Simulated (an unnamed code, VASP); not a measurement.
## Two plane-wave programs on ZnO2

```
Zn O
1.0
     4.92716    0.00000    0.00000
     0.00000    4.92716    0.00000
     0.00000    0.00000    4.92716
Zn O
4 8
Direct
  0.00000 0.50000 0.50000
  0.50000 0.50000 0.00000
  0.50000 0.00000 0.50000
  0.00000 0.00000 0.00000
  0.41241 0.08759 0.91241
  0.08759 0.91241 0.41241
  0.91241 0.41241 0.08759
  0.58759 0.58759 0.58759
  0.41241 0.41241 0.41241
  0.08759 0.58759 0.91241
  0.91241 0.08759 0.58759
  0.58759 0.91241 0.08759
```

Alike in both runs: task single point; functional LDA; k mesh 6 × 6 × 6; occupations gaussian, width 0.05 eV; no spin polarisation.

```csv
,VASP,unnamed code
version,VASP 6.6.1,unnamed code
potentials or method,"VASP PAW LDA potentials, release 64 (Zn, O)","scalar-relativistic, plane waves, PAW"
plane-wave cutoff (eV),600,520
valence electrons in the cell,96,96
```

|  | VASP | unnamed code | unnamed code less VASP |
| --- | --- | --- | --- |
| gap on the k mesh at the Fermi level (eV) | 2.06 | 2.07 | +0.014 |
| least direct gap on the mesh (eV) | 2.20 | 2.22 | +0.018 |
| pressure (GPa) | -11.3 | -12.4 | -1.05 |
| rms of the force components (eV/Å) | 0.118 | 0.228 | +0.1097 |

The unnamed code warns that its potentials were made for another functional, while VASP's fit it. LDA's correlation is that of Perdew and Zunger in VASP and of Perdew and Wang (1992) in the unnamed code. Atom by atom the forces differ by 0.110 eV/Å (rms over components).

How long it took:

- unnamed code: 5 s of wall time on 4 threads of an Arm Neoverse V1, started by `dft run input.yaml --threads 4 --pin off --max-ram 8192MiB --backend cpu --events-out ev --progress --plain --runs-dir out`.

Each run was timed once on a host shared with other jobs, which can slow it. A run may also have computed things that aren't shown. The unnamed code was a development build.
